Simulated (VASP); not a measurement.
Runs of VASP 6.6.1 on ReF3. The structure is that of space group Pm-3m (No. 221), or close to it. The cells are those of the table. 

```tsv
cell	gap on the mesh (eV)	pressure (GPa)	moment (μB)
a = 4.021 Å, angles 90.0, 90.6, 90.0°, 4 atoms	none	(a)	1.93
a = 3.994 Å, 4 atoms	none	2.3	(b)
a = 4.048 Å, 4 atoms	none	-1.1	2.01
a = 3.967 Å, 4 atoms	none	(c)	1.16
a = 4.026 Å, 4 atoms	none	0.8	1.95
```

Alike in all rows: task single point; level PBEsol; potentials or basis VASP PAW PBE potentials, release 64 (Re, F); spin collinear; k mesh 8 × 8 × 8; cutoff (eV) 520; smearing gaussian 0.05 eV.

Problem. Estimate the missing entries.

Solution. (a) 1.2; (b) 1.17; (c) 5.4.

Caveats: the PAW data sets were made with another functional, which shifts forces and pressure a little; spin-orbit coupling is left out, which moves the levels of the heavy elements; the cell stands under pressure (at least some runs).

A k mesh can miss the band edges, and the runs leave out spin-orbit coupling on Re.

A gap of «none» marks levels without a gap at the run's occupations.

Time and hardware: 5 timed runs behind this (PBEsol single point; inputs of 4 atoms) took 55 s to 12 min of wall time each (median 61 s), on one MPI rank of Intel Xeon 6975P-C (Granite Rapids) or Intel Xeon 8481C. Launch command: `mpirun -np 1 vasp_std > vasp.out`. The hosts were shared with other jobs.
